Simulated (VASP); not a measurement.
# Ru (Cmcm) in VASP: single point with LDA

Aim: the single point of Ru with LDA.

All numbers are computed with VASP 6.6.1; they aren't measurements. Logs are shortened: lines on timing, memory, paths and dates and some standing lists are left out, and cuts for length are marked.

## Step 1: The cell of the first run

The structure is orthorhombic, space group Cmcm (No. 63). The conventional cell has a = 2.674 Å, b = 4.632 Å, c = 4.227 Å, α = 90.00°, β = 90.00°, γ = 90.00°. Within 3.3 Å of Ru (site symmetry m2m) lie 12 Ru at 2.54 to 2.67 Å.

## Step 2: Single point, LDA (atoms displaced along a vibrational mode)

Input file INCAR:

```
SYSTEM = Ru
ALGO     = Normal         ! electronic algorithm
EDIFF    = 1E-6           ! SCF threshold, eV
ENCUT    = 560            ! plane-wave cutoff, eV
GGA_COMPAT= .False.      
ISIF     = 2              ! what is computed and relaxed
ISMEAR   = 0              ! smearing method
LASPH    = .True.         ! aspherical terms in the spheres
LCHARG   = .False.        ! write CHGCAR
LREAL    = .False.        ! projectors in reciprocal space
LWAVE    = .False.        ! write WAVECAR
NBANDS   = 23             ! bands
NELM     = 120            ! most SCF steps
PREC     = Accurate       ! precision mode
SIGMA    = 0.15           ! smearing width, eV
```

Input file KPOINTS:

```
k-points
0
Gamma
  21 21 10
  0 0 0
```

Input file POSCAR:

```
Ru
1.0
    2.6740588025      0.0000000000      0.0000000000
   -1.3370294013      2.3158028542      0.0000000000
    0.0000000000      0.0000000000      4.2267610266
Ru
2
Direct
    0.3484468824      0.6968937647      0.2500000000
    0.6515531176      0.3031062353      0.7500000000
```

Potentials or basis: VASP PAW LDA potentials, release 64 (Ru_sv).

The run is started by

```
$ cat potpaw_LDA.64/Ru_sv/POTCAR > POTCAR
$ mpirun -np 1 vasp_std > vasp.out
```

OUTCAR:

```text
SYSTEM = Ru
   EDIFF = 1E-6
   ENCUT = 560
   ISIF = 2
   ISMEAR = 0
   LASPH = .True.
   LREAL = .False.
   NELM = 120
   PREC = Accurate

 ion  position               nearest neighbor table
   1  0.348  0.697  0.250-   2 2.54   2 2.54   2 2.66   2 2.66   2 2.66   2 2.66
   2  0.652  0.303  0.750-   1 2.54   1 2.54   1 2.66   1 2.66   1 2.66   1 2.66

  LATTYP: Found a hexagonal cell.
 ALAT       =     2.6740588025
 C/A-ratio  =     1.5806537323

  Lattice vectors:

 A1 = (   2.6740588025,   0.0000000000,   0.0000000000)
 A2 = (  -1.3370294013,   2.3158028542,   0.0000000000)
 A3 = (   0.0000000000,   0.0000000000,   4.2267610266)

Analysis of symmetry for initial positions (statically):
=====================================================================
 Subroutine PRICEL returns:
 Original cell was already a primitive cell.

 Routine SETGRP: Setting up the symmetry group for a
 hexagonal supercell.

 Subroutine GETGRP returns: Found  8 space group operations
 (whereof  4 operations were pure point group operations)
 out of a pool of 24 trial point group operations.

The static configuration has the point symmetry C_2h.
 The point group associated with its full space group is D_2h.

Analysis of symmetry for dynamics (positions and initial velocities):
=====================================================================
 Subroutine PRICEL returns:
 Original cell was already a primitive cell.

 Routine SETGRP: Setting up the symmetry group for a
 hexagonal supercell.

 Subroutine GETGRP returns: Found  8 space group operations
 (whereof  4 operations were pure point group operations)
 out of a pool of 24 trial point group operations.

The dynamic configuration has the point symmetry C_2h.
 The point group associated with its full space group is D_2h.

 Subroutine INISYM returns: Found  8 space group operations
 (whereof  4 operations are pure point group operations),
 and found     1 'primitive' translations

----------------------------------------------------------------------------------------

                                     Primitive cell

  volume of cell :      26.1746

  direct lattice vectors                    reciprocal lattice vectors
     2.674058802  0.000000000  0.000000000     0.373963355  0.215907843  0.000000000
    -1.337029401  2.315802854  0.000000000     0.000000000  0.431815687  0.000000000
     0.000000000  0.000000000  4.226761027     0.000000000  0.000000000  0.236587778

  length of vectors
     2.674058802  2.674058803  4.226761027     0.431815687  0.431815687  0.236587778

  position of ions in fractional coordinates (direct lattice)
     0.348446882  0.696893765  0.250000000
     0.651553118  0.303106235  0.750000000

  ion indices of the primitive-cell ions
   primitive index   ion index
                 1           1
                 2           2

----------------------------------------------------------------------------------------

 KPOINTS: k-points

Automatic generation of k-mesh.
 Grid dimensions read from file:
 generate k-points for:   21   21   10

 Generating k-lattice:

  Cartesian coordinates                     Fractional coordinates (reciprocal lattice)
     0.017807779  0.010281326  0.000000000     0.047619048 -0.000000000  0.000000000
     0.000000000  0.020562652  0.000000000     0.000000000  0.047619048  0.000000000
     0.000000000  0.000000000  0.023658778     0.000000000  0.000000000  0.100000000

  Length of vectors
     0.020562652  0.020562652  0.023658778

  Shift w.r.t. Gamma in fractional coordinates (k-lattice)
     0.000000000  0.000000000  0.000000000

 Subroutine IBZKPT returns following result:
 ===========================================

 Found    726 irreducible k-points:

 Following reciprocal coordinates:
            Coordinates               Weight
  0.000000  0.000000  0.000000      1.000000
  0.047619 -0.000000  0.000000      4.000000
  0.000000  0.047619  0.000000      2.000000
  0.095238 -0.000000  0.000000      4.000000
  0.000000  0.095238  0.000000      2.000000
  0.142857  0.000000  0.000000      4.000000
[... 16 lines left out ...]
 -0.095238  0.047619  0.000000      2.000000
  0.095238  0.047619  0.000000      4.000000
 [... further k-points ...]
   k-points           NKPTS =    726   k-points in BZ     NKDIM =    726   number of bands    NBANDS=     23
   number of dos      NEDOS =    301   number of ions     NIONS =      2
   total plane-waves  NPLWV =  20736
   dimension x,y,z NGX =    24 NGY =   24 NGZ =   36
   dimension x,y,z NGXF=    48 NGYF=   48 NGZF=   72
   ions per type =               2
   NGX,Y,Z   is equivalent  to a cutoff of  14.92, 14.92, 14.16 a.u.
   NGXF,Y,Z  is equivalent  to a cutoff of  29.84, 29.84, 28.32 a.u.
 SYSTEM =  Ru
   PREC   = accura    normal or accurate (medium, high low for compatibility)
   ISTART =      0    job   : 0-new  1-cont  2-samecut
   ICHARG =      2    charge: 1-file 2-atom 10-const
   ISPIN  =      1    spin polarized calculation?
   LNONCOLLINEAR =      F non collinear calculations
   LSORBIT =      F    spin-orbit coupling
   LASPH  =      T    aspherical Exc in radial PAW
   ENCUT  =  560.0 eV  41.16 Ry    6.42 a.u.   5.16  5.16  8.16*2*pi/ulx,y,z
   NELM   =    120;   NELMIN=  2; NELMDL= -5     # of ELM steps
   EDIFF  = 0.1E-05   stopping-criterion for ELM
   LREAL  =      F    real-space projection
[... 7 lines left out ...]
   TEBEG  =    0.0;   TEEND  =   0.0 temperature during run
   PSTRESS=    0.0 pullay stress
   NELECT =      32.0000    total number of electrons
   NUPDOWN=      -1.0000    fix difference up-down
   EMIN   =  10.00;   EMAX   =-10.00  energy-range for DOS
   EFERMI =   0.00;   METHOD = LEGACY
   ISMEAR =     0;   SIGMA  =   0.15  broadening in eV -4-tet -1-fermi 0-gaus
   EFERMI_NEDOS =   21; number of points for ismear=-14 and -15
   IALGO  =     38    algorithm
   IMIX   =      4    mixing-type and parameters
     AMIX     =   0.40;   BMIX     =  1.00
     AMIX_MAG =   1.60;   BMIX_MAG =  1.00
  volume/ion in A,a.u.               =      13.09        88.32
  Fermi-wavevector in a.u.,A,eV,Ry     =   1.750511  3.307985 41.692161  3.064287
  Thomas-Fermi vector in A             =   2.821216
   LORBIT       =      0    0 simple, 1 ext, 2 COOP (PROOUT), +10 PAW based schemes
   GGA     = CA    functional components
   LHFCALC =     F    Hartree Fock is set to
   AEXX    =    0.0000 exact exchange contribution
   IVDW    =     0    specifies the selected vdW correction
   LEPSILON=     F    determine dielectric tensor
   LRPA    =     F    only Hartree local field effects (RPA)
 non-spin polarized calculation
 Gauss-broadening in eV      SIGMA  =   0.15
  energy-cutoff  :      560.00
  volume of cell :       26.17
 maximum number of plane-waves:       808
 NGX is ok and might be reduce to    24

 number of electron      31.9999999 magnetization

 Free energy of the ion-electron system (eV)
  ---------------------------------------------------
  ext. energy  EPLUGINS =         0.00000000
  ---------------------------------------------------
  free energy    TOTEN  =       -21.33289954 eV

  energy without entropy =      -21.31380596  energy(sigma->0) =      -21.32335275

 E-fermi :  15.7386     XC(G=0): -14.7420

 val. band max:       15.7369897207   @ k =  -0.1905  -0.4286   0.3000
 cond. band min:      15.7405841895   @ k =   0.1429   0.0952   0.3000
 fundamental gap:      0.0035944688
 Fermi energy:        15.7386492410

 k-point     1 :       0.0000    0.0000    0.0000
  band No.  band energies     occupation
      1     -57.0918      2.00000
      2     -56.8406      2.00000
      3     -27.8965      2.00000
      4     -26.8553      2.00000
      5     -26.7474      2.00000
      6     -26.6255      2.00000
[... 15 lines left out ...]
     22      30.5604      0.00000
     23      33.1239      0.00000

 k-point     2 :       0.0476   -0.0000    0.0000
  band No.  band energies     occupation
      1     -57.0879      2.00000
      2     -56.8390      2.00000
      3     -27.8881      2.00000
      4     -26.8646      2.00000
      5     -26.7640      2.00000
      6     -26.6421      2.00000
[... 15 lines left out ...]
     22      30.7283      0.00000
     23      33.2166      0.00000

 k-point     3 :       0.0000    0.0476    0.0000
  band No.  band energies     occupation
      1     -57.0877      2.00000
      2     -56.8392      2.00000
      3     -27.8868      2.00000
      4     -26.8739      2.00000
      5     -26.7555      2.00000
      6     -26.6266      2.00000
[... 15 lines left out ...]
     22      30.7038      0.00000
     23      33.2487      0.00000

 k-point     4 :       0.0952   -0.0000    0.0000
  band No.  band energies     occupation
      1     -57.0767      2.00000
      2     -56.8341      2.00000
      3     -27.8635      2.00000
      4     -26.8961      2.00000
      5     -26.8079      2.00000
      6     -26.6951      2.00000
[... 15 lines left out ...]
     22      31.1946      0.00000
     23      33.4632      0.00000

 k-point     5 :       0.0000    0.0952    0.0000
  band No.  band energies     occupation
      1     -57.0755      2.00000
      2     -56.8353      2.00000
      3     -27.8580      2.00000
      4     -26.9275      2.00000
      5     -26.7780      2.00000
      6     -26.6796      2.00000
[... 15 lines left out ...]
     22      31.0792      0.00000
     23      33.6084      0.00000

 k-point     6 :       0.1429    0.0000    0.0000
  band No.  band energies     occupation
      1     -57.0588      2.00000
      2     -56.8267      2.00000
      3     -27.8239      2.00000
      4     -26.9622      2.00000
      5     -26.8606      2.00000
      6     -26.7785      2.00000
[... 15 lines left out ...]
     22      31.7941      0.00000
     23      33.7227      0.00000

 k-point     7 :       0.0000    0.1429    0.0000
  band No.  band energies     occupation
      1     -57.0561      2.00000
      2     -56.8293      2.00000
      3     -27.8111      2.00000
      4     -27.0113      2.00000
      5     -26.8111      2.00000
      6     -26.7726      2.00000
[... 353 lines left out ...]
     22      27.4924      0.00000
     23      29.0992      0.00000

 k-point    21 :       0.0000    0.4762    0.0000
  band No.  band energies     occupation
      1     -56.8532      2.00000
      2     -56.8292      2.00000
      3     -27.6645      2.00000
      4     -27.4750      2.00000
      5     -27.1844      2.00000
      6     -27.0524      2.00000
[... 15 lines left out ...]
     22      28.8574      0.00000
     23      28.8953      0.00000

 k-point    22 :       0.0476    0.0476    0.0000
  band No.  band energies     occupation
      1     -57.0798      2.00000
      2     -56.8363      2.00000
      3     -27.8689      2.00000
      4     -26.9019      2.00000
      5     -26.7799      2.00000
      6     -26.6627      2.00000
[... 15 lines left out ...]
     22      30.9929      0.00000
     23      33.4519      0.00000

 k-point    23 :      -0.0952    0.0476    0.0000
  band No.  band energies     occupation
      1     -57.0807      2.00000
      2     -56.8355      2.00000
      3     -27.8730      2.00000
      4     -26.8739      2.00000
      5     -26.8038      2.00000
      6     -26.6832      2.00000
[... 15 lines left out ...]
     22      31.0713      0.00000
     23      33.3651      0.00000

 k-point    24 :       0.0952    0.0476    0.0000
  band No.  band energies     occupation
      1     -57.0650      2.00000
      2     -56.8304      2.00000
      3     -27.8355      2.00000
      4     -26.9520      2.00000
      5     -26.8348      2.00000
      6     -26.7260      2.00000
[... 15 lines left out ...]
     22      31.5046      0.00000
     23      33.7423      0.00000

 [... further k-points ...]

------------------------ aborting loop because EDIFF is reached ----------------------------------------

  FORCE on cell =-STRESS in cart. coord.  units (eV):
  Direction    XX          YY          ZZ          XY          YZ          ZX
  --------------------------------------------------------------------------------------
  -------------------------------------------------------------------------------------
  Total       -0.2418110      0.6107356      0.4458871     -0.0000000      0.0000000      0.0000000
  in kB      -14.8015260     37.3838102     27.2932527     -0.0000000      0.0000000      0.0000000
  external PRESSURE =      16.6251790 kB  Pullay stress =       0.0000000 kB

 VOLUME and BASIS-vectors are now :
 -----------------------------------------------------------------------------
  energy-cutoff  :      560.00
  volume of cell :       26.17
      direct lattice vectors                 reciprocal lattice vectors
     2.674058802  0.000000000  0.000000000     0.373963355  0.215907843  0.000000000
    -1.337029401  2.315802854  0.000000000     0.000000000  0.431815687  0.000000000
     0.000000000  0.000000000  4.226761027     0.000000000  0.000000000  0.236587778

 POSITION                                       TOTAL-FORCE (eV/Angst)
 -----------------------------------------------------------------------------------
      0.00000      1.61387      1.05669         0.000000     -1.036851      0.000000
      1.33703      0.70193      3.17007        -0.000000      1.036851     -0.000000
 -----------------------------------------------------------------------------------
    total drift:                               -0.000000      0.000000     -0.000000

  FREE ENERGIE OF THE ION-ELECTRON SYSTEM (eV)
  ---------------------------------------------------
  free  energy   TOTEN  =       -21.3328995424 eV

  energy  without entropy=      -21.3138059628  energy(sigma->0) =      -21.32335275
```

It took 2 min on 1 thread of Intel Xeon 6975P-C (Granite Rapids), shared host; peak memory 0.44 GiB.

What came out:

| Quantity | Value |
| --- | --- |
| Free energy | -21.3329 eV |
| Pressure | 1.7 GPa |
| Largest force | 1.037 eV/Å |
| Band gap on the k mesh | zero (bands 16 and 17 overlap by 3.20 eV) |

Forces in eV/Å, atoms in the order of the input:
```
Ru   0.000 -1.037  0.000
Ru   0.000  1.037  0.000
```

Levels at points of the mesh, in eV from the Fermi level:
| k point | band 14 | band 15 | band 16 | band 17 | band 18 | band 19 |
| --- | --- | --- | --- | --- | --- | --- |
| (0.00, 0.00, 0.00) | -2.20 | -1.89 | -1.76 | -1.02 | 0.72 | 1.34 |
| (0.00, 0.00, 0.50) | -2.94 | -2.77 | -2.77 | 0.38 | 0.38 | 0.72 |

Caveat: the cell differs from its parent crystal (atoms displaced along a vibrational mode); the stress differs along the axes, from -1 to 4 GPa; forces of over 1 eV/Å act on the atoms, so gaps and moduli don't describe the material at rest.
